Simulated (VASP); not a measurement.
Wanted: the native input for a VASP 6.6.1 run.

| Quantity | Value |
| --- | --- |
| Task | single point |
| Functional | PBE |
| Potentials or basis | VASP PAW PBE potentials, release 64 (Sr_sv, Ti_sv, O) |
| Cutoff | 600 eV |
| k mesh | 8 × 8 × 8 |
| Occupations | gaussian, width 0.02 eV |
| Spin | no spin polarisation |
| Dipole correction | no |
| Further INCAR settings | ALGO = Normal; EDIFF = 1e-06; NBANDS = 28 |

The structure of SrTiO3 lies in POSCAR:

```
SrTiO3
1.0
    3.8975689302      0.0000000000      0.0000000000
    0.0000000000      3.8975689302      0.0000000000
    0.0000000000      0.0000000000      3.8975689302
Sr Ti O
1 1 3
Direct
    0.0000000000      0.0000000000      0.0000000000
    0.5000000000      0.5000000000      0.5000000000
    0.5000000000      0.5000000000      0.0000000000
    0.0000000000      0.5000000000      0.5000000000
    0.5000000000      0.0000000000      0.5000000000
```

The input as run:

INCAR

```
PREC = Accurate
ENCUT = 600
EDIFF = 1E-6
ISMEAR = 0
SIGMA = 0.02
LREAL = False
LASPH = True
NELM = 120
ALGO = Normal
ISIF = 2
LWAVE = False
LCHARG = False
GGA = PE
NBANDS = 28
GGA_COMPAT = False
```

KPOINTS

```
regular mesh
0
Gamma
  8 8 8
```

Potentials or basis: VASP PAW PBE potentials, release 64 (Sr_sv, Ti_sv, O).

Launch:

```console
$ cat potpaw_PBE.64/Sr_sv/POTCAR potpaw_PBE.64/Ti_sv/POTCAR potpaw_PBE.64/O/POTCAR > POTCAR
$ mpirun -np 1 vasp_std > vasp.out
```

It gave:

| Item | Value |
| --- | --- |
| Pressure | 5.9 GPa |
| Band gap on the k mesh | 1.87 eV (least direct gap 2.22 eV) |

Caveat: the cell stands under pressure.

Run time: 66 s on 1 thread of Intel Xeon 8481C, on a shared host, peak memory 0.22 GiB.
